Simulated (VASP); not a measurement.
# Si4C3 in VASP: further runs, part 2 of 2

VASP 6.6.1. Earlier steps stand in the parts before.

## (3) Single point, PBE

This run uses another cell than the first one, of 9.70 Å³/atom.

Contents of INCAR:

```
PREC     = Accurate       # precision mode
ENCUT    = 600            # plane-wave cutoff, eV
EDIFF    = 1E-6           # SCF threshold, eV
ISMEAR   = 0              # smearing method
SIGMA    = 0.2            # smearing width, eV
LREAL    = False          # projectors in reciprocal space
LASPH    = True           # aspherical terms in the spheres
NELM     = 120            # most SCF steps
ALGO     = Normal         # electronic algorithm
ISIF     = 2              # what is computed and relaxed
LWAVE    = False          # write WAVECAR
LCHARG   = True           # write CHGCAR
GGA      = PE             # functional
LELF     = True           # ELF
LVHAR    = True         
NBANDS   = 23             # bands
GGA_COMPAT= False
```

Contents of KPOINTS:

```
Automatic mesh
0
Gamma
  4 4 4
```

Contents of POSCAR:

```
Si4C3
1.0
    4.0793736206      0.0000000000      0.0000000000
    0.0000000000      4.0793736206      0.0000000000
    0.0000000000      0.0000000000      4.0793736206
Si C
4 3
Direct
    0.5000000000      0.5000000000      0.5000000000
    0.5000000000      0.0000000000      0.0000000000
    0.0000000000      0.5000000000      0.0000000000
    0.0000000000      0.0000000000      0.5000000000
    0.5000000000      0.5000000000      0.0000000000
    0.0000000000      0.5000000000      0.5000000000
    0.5000000000      0.0000000000      0.5000000000
```

Potentials or basis: VASP PAW PBE potentials, release 64 (Si, C).

Launch:

```bash
$ cat potpaw_PBE.64/Si/POTCAR potpaw_PBE.64/C/POTCAR > POTCAR
$ mpirun -np 1 vasp_std > vasp.out
```

OUTCAR:

```text
PREC = Accurate
   ENCUT = 600
   EDIFF = 1E-6
   ISMEAR = 0
   LREAL = False
   LASPH = True
   NELM = 120
   ISIF = 2
   GGA = PE

 ion  position               nearest neighbor table
   1  0.500  0.500  0.500-   5 2.04   6 2.04   7 2.04   5 2.04   7 2.04   6 2.04   2 2.88   3 2.88
                             2 2.88   2 2.88   4 2.88   3 2.88   2 2.88   3 2.88   4 2.88   4 2.88
   2  0.500  0.000  0.000-   5 2.04   7 2.04   7 2.04   5 2.04   3 2.88   1 2.88   4 2.88   4 2.88
                             1 2.88   3 2.88   1 2.88   1 2.88   3 2.88   4 2.88   4 2.88   3 2.88
   3  0.000  0.500  0.000-   5 2.04   6 2.04   6 2.04   5 2.04   2 2.88   1 2.88   4 2.88   4 2.88
                             2 2.88   4 2.88   4 2.88   1 2.88   2 2.88   1 2.88   1 2.88   2 2.88
   4  0.000  0.000  0.500-   6 2.04   7 2.04   6 2.04   7 2.04   2 2.88   2 2.88   3 2.88   1 2.88
                             3 2.88   3 2.88   3 2.88   1 2.88   2 2.88   1 2.88   2 2.88   1 2.88
   5  0.500  0.500  0.000-   1 2.04   2 2.04   3 2.04   1 2.04   2 2.04   3 2.04
   6  0.000  0.500  0.500-   1 2.04   3 2.04   4 2.04   3 2.04   4 2.04   1 2.04
   7  0.500  0.000  0.500-   1 2.04   2 2.04   4 2.04   2 2.04   1 2.04   4 2.04

  LATTYP: Found a simple cubic cell.
 ALAT       =     4.0793736206

  Lattice vectors:

[... 184 lines left out ...]
      2      -0.4499      2.00000
      3      -0.4499      2.00000
      4       2.1049      2.00000
      5       2.1049      2.00000
      6       2.1049      2.00000
[... 249 lines left out ...]
     22      16.4654      0.00000
     23      17.1762      0.00000

------------------------ aborting loop because EDIFF is reached ----------------------------------------

  FORCE on cell =-STRESS in cart. coord.  units (eV):
  Direction    XX          YY          ZZ          XY          YZ          ZX
  --------------------------------------------------------------------------------------
  -------------------------------------------------------------------------------------
  Total       -0.0936635     -0.0936635     -0.0936635     -0.0000000      0.0000000     -0.0000000
  in kB       -2.2105504     -2.2105504     -2.2105504     -0.0000000      0.0000000     -0.0000000
  external PRESSURE =      -2.2105504 kB  Pullay stress =       0.0000000 kB

 VOLUME and BASIS-vectors are now :
 -----------------------------------------------------------------------------
  energy-cutoff  :      600.00
  volume of cell :       67.89
      direct lattice vectors                 reciprocal lattice vectors
     4.079373621  0.000000000  0.000000000     0.245135674  0.000000000  0.000000000
     0.000000000  4.079373621  0.000000000     0.000000000  0.245135674  0.000000000
     0.000000000  0.000000000  4.079373621     0.000000000  0.000000000  0.245135674

 POSITION                                       TOTAL-FORCE (eV/Angst)
 -----------------------------------------------------------------------------------
      2.03969      2.03969      2.03969         0.000000      0.000000      0.000000
      2.03969      0.00000      0.00000         0.000000      0.000000      0.000000
      0.00000      2.03969      0.00000         0.000000      0.000000      0.000000
      0.00000      0.00000      2.03969         0.000000      0.000000      0.000000
      2.03969      2.03969      0.00000         0.000000      0.000000      0.000000
      0.00000      2.03969      2.03969         0.000000      0.000000      0.000000
      2.03969      0.00000      2.03969         0.000000      0.000000      0.000000
 -----------------------------------------------------------------------------------
    total drift:                                0.000000      0.000000      0.000000

  FREE ENERGIE OF THE ION-ELECTRON SYSTEM (eV)
  ---------------------------------------------------
  free  energy   TOTEN  =       -44.3098786328 eV

  energy  without entropy=      -44.2764798436  energy(sigma->0) =      -44.29317924
```

OSZICAR:

```text
N       E                     dE             d eps       ncg     rms          rms(c)
DAV:   1     0.716164089521E+02    0.71616E+02   -0.13863E+04   460   0.123E+03
DAV:   2    -0.423304338560E+02   -0.11395E+03   -0.10741E+03   600   0.195E+02
DAV:   3    -0.482103462857E+02   -0.58799E+01   -0.58286E+01   586   0.402E+01
DAV:   4    -0.482777204282E+02   -0.67374E-01   -0.67270E-01   575   0.491E+00
DAV:   5    -0.482787208366E+02   -0.10004E-02   -0.10003E-02   604   0.549E-01    0.133E+01
DAV:   6    -0.442692542912E+02    0.40095E+01   -0.13070E+01   552   0.164E+01    0.597E+00
DAV:   7    -0.443189025696E+02   -0.49648E-01   -0.12932E+00   544   0.554E+00    0.257E+00
DAV:   8    -0.443111476099E+02    0.77550E-02   -0.49483E-02   587   0.119E+00    0.813E-01
DAV:   9    -0.443097821487E+02    0.13655E-02   -0.89607E-03   559   0.504E-01    0.173E-01
DAV:  10    -0.443098681229E+02   -0.85974E-04   -0.66760E-04   588   0.150E-01    0.689E-02
DAV:  11    -0.443098799975E+02   -0.11875E-04   -0.27058E-05   595   0.343E-02    0.172E-02
DAV:  12    -0.443098787129E+02    0.12846E-05   -0.57143E-06   595   0.120E-02    0.460E-03
DAV:  13    -0.443098786328E+02    0.80053E-07   -0.66756E-07   385   0.433E-03
   1 F= -.44309879E+02 E0= -.44293179E+02  d E =-.333988E-01
```

It took 22 s on 1 thread of Intel Xeon 8481C, shared host; peak memory 0.2 GiB.

What came out:

| Item | Value |
| --- | --- |
| Free energy | -44.3099 eV |
| Pressure | -0.2 GPa |
| Band gap on the k mesh | zero (bands 14 and 15 overlap by 5.66 eV) |

Levels at points of the mesh, in eV from the Fermi level:
```csv
k point,band 12,band 13,band 14,band 15,band 16,band 17
"(0.00, 0.00, 0.00)",-3.28,-3.28,-1.55,-1.55,0.85,2.20
"(0.50, 0.00, 0.00)",-3.58,-1.85,-1.19,0.75,0.75,1.78
"(0.50, 0.50, 0.00)",-2.32,-2.27,-2.04,1.30,1.30,3.46
"(0.50, 0.50, 0.50)",-2.05,-2.05,4.11,4.11,4.11,4.36
```

Caveat: the k points lie up to 0.39 Å⁻¹ apart, too coarse for converged energies and pressures of a metal.

## (4) Single point, PBE

Contents of INCAR:

```
  PREC = Accurate
  ENCUT = 600
  EDIFF = 1E-6
  ISMEAR = 0
  SIGMA = 0.2
  LREAL = False
  LASPH = True
  NELM = 120
  ALGO = Normal
  ISIF = 2
  LWAVE = False
  LCHARG = True
  GGA = PE
  LELF = True
  LVHAR = True
  NBANDS = 23
  GGA_COMPAT = False
```

Contents of KPOINTS:

```
regular mesh
0
Gamma
  4 4 4
```

Contents of POSCAR:

```
Si4C3
1.0
    4.4270838039      0.0000000000      0.0000000000
    0.0000000000      4.4270838039      0.0000000000
    0.0000000000      0.0000000000      4.4270838039
Si C
4 3
Direct
    0.0000000000      0.5000000000      0.5000000000
    0.5000000000      0.0000000000      0.5000000000
    0.5000000000      0.5000000000      0.0000000000
    0.5000000000      0.5000000000      0.5000000000
    0.5000000000      0.0000000000      0.0000000000
    0.0000000000      0.5000000000      0.0000000000
    0.0000000000      0.0000000000      0.5000000000
```

Launch:

```bash
$ cat potpaw_PBE.64/Si/POTCAR potpaw_PBE.64/C/POTCAR > POTCAR
$ mpirun -np 1 vasp_std > vasp.out
```

It took 21 s on 1 thread of Intel Xeon 8481C, shared host; peak memory 0.2 GiB.

Results (log left out):

| Quantity | Value |
| --- | --- |
| Free energy | -37.0041 eV |
| Pressure | -0.2 GPa |
| Band gap on the k mesh | zero (bands 14 and 15 overlap by 2.11 eV) |

Levels at points of the mesh, in eV from the Fermi level:
```
           k point  band 10  band 11  band 12  band 13  band 14  band 15  band 16  band 17  band 18  band 19
(0.00, 0.00, 0.00)    -3.23    -2.97    -2.97    -1.23    -1.23    -1.23     1.41     1.41     1.41     3.19
(0.50, 0.00, 0.00)    -4.51    -1.92    -1.59    -1.59    -0.73     0.37     0.37     0.74     2.54     3.31
(0.50, 0.50, 0.00)    -4.41    -1.91    -1.12    -0.80     0.28     0.28     1.13     2.40     3.20     3.65
(0.50, 0.50, 0.50)    -0.59    -0.59     0.88     0.88     0.88     1.56     1.56     1.88     1.88     3.55
```

## (5) Overview

```csv
cell,gap on the mesh (eV),pressure (GPa)
"a = 4.425 Å, 7 atoms, atomic positions A",none,0.0
"a = 4.079 Å, 7 atoms, atomic positions B",none,-0.2
"a = 4.427 Å, 7 atoms, atomic positions A",none,-0.2
```

Alike in all rows: task single point; level PBE; potentials or basis VASP PAW PBE potentials, release 64 (Si, C); no spin polarisation; k mesh 4 × 4 × 4; cutoff (eV) 600; smearing gaussian 0.2 eV.

Caveats: some runs use coarse meshes.

Absolute energies hang on the potentials; compare differences alone.
